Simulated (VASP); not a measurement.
# TiAl2 in VASP: further runs

TiAl2 is run at these levels: PBEsol; tasks: single point.

Everything below comes from runs of VASP 6.6.1. Logs are shortened: lines on timing, memory, paths and dates and some standing lists are left out, and cuts for length are marked.

### 1 The cell of the first run

Symmetry: Cmmm, No. 65, orthorhombic system. The conventional cell has a = 3.959 Å, b = 12.094 Å, c = 4.032 Å, α = 90.00°, β = 90.00°, γ = 90.00°. Within 3.7 Å of Ti (site symmetry m2m) lie 10 Al at 2.68 to 2.92 Å and 3 Ti at 3.14 to 3.60 Å. Al (site symmetry mmm) has 4 Ti at 2.68 Å and 8 Al at 2.83 to 2.93 Å within 3.5 Å. Within 3.5 Å of Al (site symmetry m2m) lie 6 Al at 2.67 to 2.93 Å and 6 Ti at 2.84 to 2.92 Å. Within 3.6 Å of Al (site symmetry mmm) lie 4 Ti at 2.70 Å and 8 Al at 2.83 to 2.91 Å.

### 2 Single point, PBEsol

The input, INCAR:

```
SYSTEM = TiAl2
  PREC = Accurate
  ENCUT = 520
  EDIFF = 1E-6
  ISMEAR = 0
  SIGMA = 0.1
  LREAL = .FALSE.
  LASPH = .TRUE.
  NELM = 100
  ALGO = Normal
  ISIF = 2
  LWAVE = .FALSE.
  LCHARG = .FALSE.
  GGA = PS
  NBANDS = 27
```

The input, KPOINTS:

```
Automatic mesh
0
G
  6 6 4
  0 0 0
```

The input, POSCAR:

```
TiAl2
1.0
    1.9795500000     -6.0472000000      0.0000000000
    1.9795500000      6.0472000000      0.0000000000
    0.0000000000      0.0000000000      4.0315000000
Ti Al
2 4
Direct
    0.6490000000      0.3510000000      0.0000000000
    0.3510000000      0.6490000000      0.0000000000
    0.0000000000      0.0000000000      0.0000000000
    0.8240000000      0.1760000000      0.5000000000
    0.1760000000      0.8240000000      0.5000000000
    0.5000000000      0.5000000000      0.5000000000
```

Potentials or basis: VASP PAW PBE potentials, release 64 (Ti_sv, Al).

The run is started by

```
$ cat potpaw_PBE.64/Ti_sv/POTCAR potpaw_PBE.64/Al/POTCAR > POTCAR
$ mpirun -np 1 vasp_std > vasp.out
```

OUTCAR:

```text
SYSTEM = TiAl2
   PREC = Accurate
   ENCUT = 520
   EDIFF = 1E-6
   ISMEAR = 0
   LREAL = .FALSE.
   LASPH = .TRUE.
   NELM = 100
   ISIF = 2
   GGA = PS

 ion  position               nearest neighbor table
   1  0.649  0.351  0.000-   3 2.68   3 2.68   6 2.70   6 2.70   5 2.84   5 2.84   5 2.84   5 2.84
                             4 2.92   4 2.92
   2  0.351  0.649  0.000-   3 2.68   3 2.68   6 2.70   6 2.70   4 2.84   4 2.84   4 2.84   4 2.84
                             5 2.92   5 2.92
   3  0.000  0.000  0.000-   1 2.68   2 2.68   1 2.68   2 2.68   6 2.83   6 2.83   6 2.83   6 2.83
                             4 2.93   4 2.93   5 2.93   5 2.93
   4  0.824  0.176  0.500-   5 2.67   5 2.67   2 2.84   2 2.84   2 2.84   2 2.84   6 2.91   6 2.91
                             1 2.92   1 2.92   3 2.93   3 2.93
   5  0.176  0.824  0.500-   4 2.67   4 2.67   1 2.84   1 2.84   1 2.84   1 2.84   6 2.91   6 2.91
                             2 2.92   2 2.92   3 2.93   3 2.93
   6  0.500  0.500  0.500-   1 2.70   2 2.70   1 2.70   2 2.70   3 2.83   3 2.83   3 2.83   3 2.83
                             5 2.91   4 2.91   5 2.91   4 2.91

  LATTYP: Found a base centered orthorhombic cell.
 ALAT       =     3.9591000000
 B/A-ratio  =     3.0548356950
 C/A-ratio  =     1.0182869844

  Lattice vectors:

 A1 = (   1.9795500000,  -6.0472000000,   0.0000000000)
 A2 = (   1.9795500000,   6.0472000000,   0.0000000000)
 A3 = (   0.0000000000,   0.0000000000,   4.0315000000)

Analysis of symmetry for initial positions (statically):
=====================================================================
 Subroutine PRICEL returns:
 Original cell was already a primitive cell.

 Routine SETGRP: Setting up the symmetry group for a
 base centered orthorhombic supercell.

 Subroutine GETGRP returns: Found  8 space group operations
 (whereof  8 operations were pure point group operations)
 out of a pool of  8 trial point group operations.

The static configuration has the point symmetry D_2h.

Analysis of symmetry for dynamics (positions and initial velocities):
=====================================================================
 Subroutine PRICEL returns:
 Original cell was already a primitive cell.

 Routine SETGRP: Setting up the symmetry group for a
 base centered orthorhombic supercell.

 Subroutine GETGRP returns: Found  8 space group operations
 (whereof  8 operations were pure point group operations)
 out of a pool of  8 trial point group operations.

The dynamic configuration has the point symmetry D_2h.

 Subroutine INISYM returns: Found  8 space group operations
 (whereof  8 operations are pure point group operations),
 and found     1 'primitive' translations

----------------------------------------------------------------------------------------

                                     Primitive cell

  volume of cell :      96.5200

  direct lattice vectors                    reciprocal lattice vectors
     1.979550000 -6.047200000  0.000000000     0.252582658 -0.082682895  0.000000000
     1.979550000  6.047200000  0.000000000     0.252582658  0.082682895  0.000000000
     0.000000000  0.000000000  4.031500000     0.000000000  0.000000000  0.248046633

  length of vectors
     6.362958906  6.362958906  4.031500000     0.265771443  0.265771443  0.248046633

  position of ions in fractional coordinates (direct lattice)
     0.649000000  0.351000000  0.000000000
     0.351000000  0.649000000  0.000000000
     0.000000000  0.000000000  0.000000000
     0.824000000  0.176000000  0.500000000
     0.176000000  0.824000000  0.500000000
     0.500000000  0.500000000  0.500000000

  ion indices of the primitive-cell ions
   primitive index   ion index
                 1           1
                 2           2
                 3           3
                 4           4
                 5           5
                 6           6

----------------------------------------------------------------------------------------

 KPOINTS: Automatic mesh

Automatic generation of k-mesh.
 Grid dimensions read from file:
 generate k-points for:    6    6    4

 Generating k-lattice:

  Cartesian coordinates                     Fractional coordinates (reciprocal lattice)
     0.042097110 -0.013780482  0.000000000     0.166666667 -0.000000000  0.000000000
     0.042097110  0.013780482  0.000000000    -0.000000000  0.166666667  0.000000000
     0.000000000  0.000000000  0.062011658     0.000000000  0.000000000  0.250000000

  Length of vectors
     0.044295241  0.044295241  0.062011658

  Shift w.r.t. Gamma in fractional coordinates (k-lattice)
     0.000000000  0.000000000  0.000000000

 Subroutine IBZKPT returns following result:
 ===========================================

 Found     39 irreducible k-points:

 Following reciprocal coordinates:
            Coordinates               Weight
  0.000000  0.000000  0.000000      1.000000
  0.166667  0.000000  0.000000      4.000000
  0.333333  0.000000  0.000000      4.000000
  0.500000 -0.000000  0.000000      2.000000
  0.166667  0.166667  0.000000      2.000000
  0.333333  0.166667  0.000000      4.000000
[... 16 lines left out ...]
  0.333333  0.333333  0.250000      4.000000
  0.500000  0.333333  0.250000      8.000000
 [... further k-points ...]
   k-points           NKPTS =     39   k-points in BZ     NKDIM =     39   number of bands    NBANDS=     27
   number of dos      NEDOS =    301   number of ions     NIONS =      6
   total plane-waves  NPLWV =  69120
   dimension x,y,z NGX =    48 NGY =   48 NGZ =   30
   dimension x,y,z NGXF=    96 NGYF=   96 NGZF=   60
   ions per type =               2   4
   NGX,Y,Z   is equivalent  to a cutoff of  12.54, 12.54, 12.37 a.u.
   NGXF,Y,Z  is equivalent  to a cutoff of  25.08, 25.08, 24.74 a.u.
 SYSTEM =  TiAl2
   PREC   = accura    normal or accurate (medium, high low for compatibility)
   ISTART =      0    job   : 0-new  1-cont  2-samecut
   ICHARG =      2    charge: 1-file 2-atom 10-const
   ISPIN  =      1    spin polarized calculation?
   LNONCOLLINEAR =      F non collinear calculations
   LSORBIT =      F    spin-orbit coupling
   LASPH  =      T    aspherical Exc in radial PAW
   ENCUT  =  520.0 eV  38.22 Ry    6.18 a.u.  11.83 11.83  7.50*2*pi/ulx,y,z
   NELM   =    100;   NELMIN=  2; NELMDL= -5     # of ELM steps
   EDIFF  = 0.1E-05   stopping-criterion for ELM
   LREAL  =      F    real-space projection
   EDIFFG = 0.1E-04   stopping-criterion for IOM
   NSW    =      0    number of steps for IOM
   IBRION =     -1    ionic relax: 0-MD 1-quasi-New 2-CG
   NFREE  =      0    steps in history (QN), initial steepest desc. (CG)
   ISIF   =      2    stress and relaxation
   ISYM   =      2    0-nonsym 1-usesym 2-fastsym
   POTIM  = 0.5000    time-step for ionic-motion
   TEBEG  =    0.0;   TEEND  =   0.0 temperature during run
   PSTRESS=    0.0 pullay stress
   NELECT =      36.0000    total number of electrons
   NUPDOWN=      -1.0000    fix difference up-down
   EMIN   =  10.00;   EMAX   =-10.00  energy-range for DOS
   EFERMI =   0.00;   METHOD = LEGACY
   ISMEAR =     0;   SIGMA  =   0.10  broadening in eV -4-tet -1-fermi 0-gaus
   EFERMI_NEDOS =   21; number of points for ismear=-14 and -15
   IALGO  =     38    algorithm
   IMIX   =      4    mixing-type and parameters
     AMIX     =   0.40;   BMIX     =  1.00
     AMIX_MAG =   1.60;   BMIX_MAG =  1.00
  volume/ion in A,a.u.               =      16.09       108.56
  Fermi-wavevector in a.u.,A,eV,Ry     =   1.178428  2.226907 18.894320  1.388693
  Thomas-Fermi vector in A             =   2.314757
   LORBIT       =      0    0 simple, 1 ext, 2 COOP (PROOUT), +10 PAW based schemes
   GGA     = PS    functional components
   LHFCALC =     F    Hartree Fock is set to
   AEXX    =    0.0000 exact exchange contribution
   IVDW    =     0    specifies the selected vdW correction
   LEPSILON=     F    determine dielectric tensor
   LRPA    =     F    only Hartree local field effects (RPA)
 non-spin polarized calculation
 Gauss-broadening in eV      SIGMA  =   0.10
  energy-cutoff  :      520.00
  volume of cell :       96.52
 maximum number of plane-waves:      2638
   NGX = 23   NGY = 23   NGZ = 15

 number of electron      36.0000003 magnetization

 Free energy of the ion-electron system (eV)
  ---------------------------------------------------
  ext. energy  EPLUGINS =         0.00000000
  ---------------------------------------------------
  free energy    TOTEN  =       -35.51447057 eV

  energy without entropy =      -35.49792071  energy(sigma->0) =      -35.50619564

 E-fermi :   8.2725     XC(G=0): -10.8922

 val. band max:        8.2234295305   @ k =  -0.3333   0.3333   0.2500
 cond. band min:       8.2824003215   @ k =  -0.3333   0.1667   0.5000
 fundamental gap:      0.0589707910
 Fermi energy:         8.2725031226

 k-point     1 :       0.0000    0.0000    0.0000
  band No.  band energies     occupation
      1     -48.2357      2.00000
      2     -48.2182      2.00000
      3     -24.6858      2.00000
      4     -24.6643      2.00000
      5     -24.6321      2.00000
      6     -24.6261      2.00000
[... 19 lines left out ...]
     26      11.8943      0.00000
     27      11.9558      0.00000

 k-point     2 :       0.1667    0.0000    0.0000
  band No.  band energies     occupation
      1     -48.2343      2.00000
      2     -48.2192      2.00000
      3     -24.6841      2.00000
      4     -24.6654      2.00000
      5     -24.6339      2.00000
      6     -24.6311      2.00000
[... 19 lines left out ...]
     26      12.2071      0.00000
     27      13.0048      0.00000

 k-point     3 :       0.3333    0.0000    0.0000
  band No.  band energies     occupation
      1     -48.2308      2.00000
      2     -48.2220      2.00000
      3     -24.6795      2.00000
      4     -24.6685      2.00000
      5     -24.6433      2.00000
      6     -24.6386      2.00000
[... 594 lines left out ...]
      1     -48.2293      2.00000
      2     -48.2229      2.00000
      3     -24.6852      2.00000
      4     -24.6779      2.00000
      5     -24.6461      2.00000
      6     -24.6287      2.00000
[... 19 lines left out ...]
     26      11.3792      0.00000
     27      11.4458      0.00000

 k-point    24 :       0.5000    0.3333    0.2500
  band No.  band energies     occupation
      1     -48.2327      2.00000
      2     -48.2203      2.00000
      3     -24.6900      2.00000
      4     -24.6749      2.00000
      5     -24.6344      2.00000
      6     -24.6142      2.00000
[... 19 lines left out ...]
     26      11.8956      0.00000
     27      12.1622      0.00000

 [... further k-points ...]
[... 5 lines left out ...]
  --------------------------------------------------------------------------------------
  -------------------------------------------------------------------------------------
  Total       -1.6974305     -0.6757780     -2.4504152      0.0000000      0.0000000      0.0000000
  in kB      -28.1763741    -11.2175272    -40.6754895      0.0000000      0.0000000      0.0000000
  external PRESSURE =     -26.6897969 kB  Pullay stress =       0.0000000 kB

 VOLUME and BASIS-vectors are now :
 -----------------------------------------------------------------------------
  energy-cutoff  :      520.00
  volume of cell :       96.52
      direct lattice vectors                 reciprocal lattice vectors
     1.979550000 -6.047200000  0.000000000     0.252582658 -0.082682895  0.000000000
     1.979550000  6.047200000  0.000000000     0.252582658  0.082682895  0.000000000
     0.000000000  0.000000000  4.031500000     0.000000000  0.000000000  0.248046633

 POSITION                                       TOTAL-FORCE (eV/Angst)
 -----------------------------------------------------------------------------------
      1.97955     -1.80207      0.00000        -0.000000     -0.947132     -0.000000
      1.97955      1.80207      0.00000        -0.000000      0.947132      0.000000
      0.00000      0.00000      0.00000        -0.000000      0.000000      0.000000
      1.97955     -3.91859      2.01575        -0.000000     -0.165914      0.000000
      1.97955      3.91859      2.01575        -0.000000      0.165914      0.000000
      1.97955      0.00000      2.01575         0.000000      0.000000      0.000000
 -----------------------------------------------------------------------------------
    total drift:                                0.000000     -0.000000      0.000000

  FREE ENERGIE OF THE ION-ELECTRON SYSTEM (eV)
  ---------------------------------------------------
  free  energy   TOTEN  =       -35.5144705658 eV

  energy  without entropy=      -35.4979207104  energy(sigma->0) =      -35.50619564
```

Run time: 2.1 min. Hardware: 1 thread of Intel Xeon Platinum 8259CL at 2.50GHz (Skylake/Cascade Lake), shared host; peak memory 0.28 GiB.

What came out:

| Quantity | Value |
| --- | --- |
| Free energy | -35.5145 eV |
| Pressure | -2.7 GPa |
| Largest force | 0.947 eV/Å |
| Band gap on the k mesh | zero (bands 18 and 19 overlap by 1.12 eV) |

Forces on the atoms (eV/Å):
```
Ti   0.000 -0.947  0.000
Ti   0.000  0.947  0.000
Al   0.000  0.000  0.000
Al   0.000 -0.166  0.000
Al   0.000  0.166  0.000
Al   0.000  0.000  0.000
```

Caveat: the k points lie up to 0.39 Å⁻¹ apart, too coarse for converged energies and pressures of a metal; the PAW data sets were made with another functional, which shifts forces and pressure a little.

### 3 Single point, PBEsol

The input, INCAR:

```
SYSTEM = TiAl2
PREC     = Accurate       ! precision mode
ENCUT    = 520            ! plane-wave cutoff, eV
EDIFF    = 1E-6           ! SCF threshold, eV
ISMEAR   = 0              ! smearing method
SIGMA    = 0.1            ! smearing width, eV
LREAL    = .False.        ! projectors in reciprocal space
LASPH    = .True.         ! aspherical terms in the spheres
NELM     = 60             ! most SCF steps
ALGO     = Fast           ! electronic algorithm
ISIF     = 2              ! what is computed and relaxed
LWAVE    = .False.        ! write WAVECAR
LCHARG   = .False.        ! write CHGCAR
GGA      = PS             ! functional
NBANDS   = 27             ! bands
```

The input, KPOINTS:

```
Automatic mesh
0
Gamma
  10 10 10
  0 0 0
```

POSCAR is that of step 2.

Potentials or basis: VASP PAW PBE potentials, release 64 (Ti_sv, Al).

The run is started by

```
$ cat potpaw_PBE.64/Ti_sv/POTCAR potpaw_PBE.64/Al/POTCAR > POTCAR
$ mpirun -np 1 vasp_std > vasp.out
```

It took 28 min on 1 thread of Intel Xeon Platinum 8259CL at 2.50GHz (Skylake/Cascade Lake), shared host; peak memory 0.54 GiB.

Results (log left out):

* Free energy: -35.5335 eV
* Pressure: -2.7 GPa
* Largest force: 0.864 eV/Å
* Band gap on the k mesh: zero (bands 18 and 19 overlap by 1.05 eV)

Forces on the atoms (eV/Å):
```
Ti   0.000 -0.864  0.000
Ti   0.000  0.864  0.000
Al   0.000  0.000  0.000
Al   0.000 -0.197  0.000
Al   0.000  0.197  0.000
Al   0.000  0.000  0.000
```

Stress tensor (GPa, compression positive):
```
-2.86  0.00  0.00
 0.00 -1.05  0.00
 0.00  0.00 -4.31
```

Levels at points of the mesh, in eV from the Fermi level:
```tsv
k point	band 16	band 17	band 18	band 19	band 20	band 21
(0.00, 0.00, 0.00)	-0.72	-0.64	-0.53	0.48	0.74	0.88
(0.50, 0.00, 0.00)	-1.19	-0.96	-0.38	0.81	1.26	1.36
(0.50, 0.50, 0.00)	-1.24	-0.69	-0.56	0.30	1.11	1.28
(0.00, 0.00, 0.50)	-0.89	-0.39	0.20	0.23	0.99	1.12
(0.50, 0.00, 0.50)	-1.79	-1.23	-1.20	-0.46	1.18	1.24
(0.50, 0.50, 0.50)	-0.88	0.04	0.39	0.75	1.19	1.32
```

Caveat: the PAW data sets were made with another functional, which shifts forces and pressure a little.

### 4 Single point, PBEsol

This run uses another cell than the first one, of 16.55 Å³/atom.

The input, INCAR:

```
SYSTEM = TiAl2
ALGO = All
EDIFF = 1E-6
ENCUT = 550
GGA = PS
GGA_COMPAT = .False.
ISEARCH = 1
ISIF = 2
ISMEAR = 0
KPAR = 4
LASPH = .True.
LCHARG = .False.
LREAL = .False.
LWAVE = .False.
NBANDS = 27
NELM = 300
PREC = Accurate
SIGMA = 0.1
```

The input, KPOINTS:

```
k-points
0
Gamma
  6 6 6
  0 0 0
```

The input, POSCAR:

```
TiAl2
1.0
    1.9867915778     -5.9691929361      0.0021354797
    2.0411216255      5.9869778689      0.0550771964
    0.0582589234      0.0176473848      4.1238670175
Ti Al
2 4
Direct
    0.6530810729      0.3572978994      0.0026407882
    0.3501598926      0.6465156491      0.0070038384
    0.0092213345      0.0099272757      0.0186379063
    0.8202782781      0.1715917735      0.5079580568
    0.1578646697      0.8280382120      0.5059967050
    0.4933251039      0.4923950543      0.4865820119
```

The run is started by

```
$ cat potpaw_PBE.64/Ti_sv/POTCAR potpaw_PBE.64/Al/POTCAR > POTCAR
$ mpirun -np 4 vasp_std > vasp.out
```

Run time: 2.8 min. Hardware: 4 MPI ranks of Intel Xeon Platinum 8259CL at 2.50GHz (Skylake/Cascade Lake), shared host; peak memory 0.7 GiB.

Results (log left out):

```yaml
Free_energy: -35.2658 eV
Pressure: -4.9 GPa
Largest_force: 1.205 eV/Å
Band_gap_on_the_k_mesh: zero (bands 18 and 19 overlap by 0.98 eV)
```

Forces on the atoms (eV/Å):
```
Ti  -0.089 -0.906 -0.031
Ti   0.065  1.169 -0.285
Al  -0.342  0.114 -0.446
Al   0.048  0.092 -0.051
Al   0.173 -0.680 -0.001
Al   0.144  0.211  0.814
```

Stress tensor (GPa, compression positive):
```
-6.23 -0.53 -1.89
-0.53 -1.04 -0.94
-1.89 -0.94 -7.38
```

Levels at points of the mesh, in eV from the Fermi level:
```tsv
k point	band 16	band 17	band 18	band 19	band 20	band 21
(0.00, 0.00, 0.00)	-0.77	-0.65	-0.43	0.40	0.63	0.78
(0.50, 0.00, 0.00)	-1.26	-0.88	-0.50	0.75	0.97	1.18
(0.00, 0.50, 0.00)	-1.23	-0.90	-0.55	0.80	0.99	1.24
(0.50, 0.50, 0.00)	-1.11	-0.65	-0.52	0.20	1.01	1.17
(0.00, 0.00, 0.50)	-1.08	-0.53	0.13	0.23	0.83	1.12
(0.50, 0.00, 0.50)	-1.69	-1.13	-1.02	-0.34	0.99	1.09
(0.00, 0.50, 0.50)	-1.69	-1.20	-1.09	-0.35	0.97	1.10
(0.50, 0.50, 0.50)	-0.99	0.00	0.42	0.75	1.11	1.15
```

Caveat: the stress differs along the axes, from -7 to -1 GPa; the PAW data sets were made with another functional, which shifts forces and pressure a little.

### 5 Summary

```csv
cell,k mesh,cutoff (eV),second try,gap on the mesh (eV),pressure (GPa),largest force (eV/Å)
"a = 6.363, b = 6.363, c = 4.032 Å, angles 90.0, 90.0, 143.7°, 6 atoms, atomic positions A",6 × 6 × 4,520,-,none,-2.7,0.95
"a = 6.363, b = 6.363, c = 4.032 Å, angles 90.0, 90.0, 143.7°, 6 atoms, atomic positions A",10 × 10 × 10,520,-,none,-2.7,0.86
"a = 6.291, b = 6.326, c = 4.124 Å, angles 89.0, 90.0, 142.8°, 6 atoms, atomic positions B",6 × 6 × 6,550,not_converged,none,-4.9,1.21
```

Alike in all rows: task single point; level PBEsol; potentials or basis VASP PAW PBE potentials, release 64 (Ti_sv, Al); no spin polarisation; smearing gaussian 0.1 eV.

Caveats: some runs use coarse meshes; the PAW data sets were made with another functional, which shifts forces and pressure a little; the stress differs along the axes, from -7 to -1 GPa (at least some runs).

Total energies depend on the potentials used, so only differences within one code and one set of settings carry meaning.

The gap in the log of VASP goes by the Fermi energy; the results here count the filled bands.